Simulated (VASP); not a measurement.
Pt:

```
Pt
1.0
    -2.44768    2.44768    1.34622
     2.44768   -2.44768    1.34622
     2.44768    2.44768   -1.34622
Pt
2
Direct
  0.62500 0.87500 0.75000
  0.37500 0.12500 0.25000
```

| Quantity | Value |
| --- | --- |
| Program | VASP 6.6.1 |
| Task | relaxation of cell and atoms |
| Functional | PBE |
| Potentials or basis | VASP PAW PBE potentials, release 64 (Pt) |
| Cutoff | 500 eV |
| k mesh | 16 × 16 × 16 |
| Occupations | fermi-dirac, width 0.05 eV |
| Spin | no spin polarisation |

At the start: pressure 14.7 GPa; volume 16.13 Å³/atom.

Task: How do energy, volume and symmetry change on relaxing?

Result: Over 9 steps the energy falls by 47.9 meV/atom and the volume is 17.12 Å³/atom (+6.1 %); space group I4_1/amd (No. 141, to 0.1 Å) before and after.

The path:
| step | energy change (eV) | largest force (eV/Å) | pressure (GPa) | volume (Å³) |
| --- | --- | --- | --- | --- |
| 1 | 0.0000 | 0.0000 | 14.67 | 32.26 |
| 2 | 0.3096 | 0.0000 | -20.08 | 39.64 |
| 3 | -0.0938 | 0.0000 | -1.09 | 34.43 |
| 4 | -0.0941 | 0.0000 | -0.44 | 34.32 |
| 5 | -0.0941 | 0.0000 | -0.18 | 34.28 |
| 6 | -0.0954 | 0.0000 | 0.43 | 34.17 |
| 7 | -0.0958 | 0.0000 | 0.21 | 34.20 |
| 8 | -0.0957 | 0.0000 | -0.31 | 34.29 |
| 9 | -0.0958 | 0.0000 | 0.01 | 34.24 |

Final structure:
```yaml
crystal:
  lattice:
    - [-2.51371, 2.51371, 1.35461]
    - [2.51371, -2.51371, 1.35461]
    - [2.51371, 2.51371, -1.35461]
  atoms:
    - { symbol: Pt, position: [0.62500, 0.87500, 0.75000] }
    - { symbol: Pt, position: [0.37500, 0.12500, 0.25000] }
```

The PBE cell relaxation behind this (2 atoms in its input) took 8.4 min (wall time) on one MPI rank of virtual AMD Turin. Launch command: `mpirun -np 1 vasp_std > vasp.out`. The host was shared with other jobs.
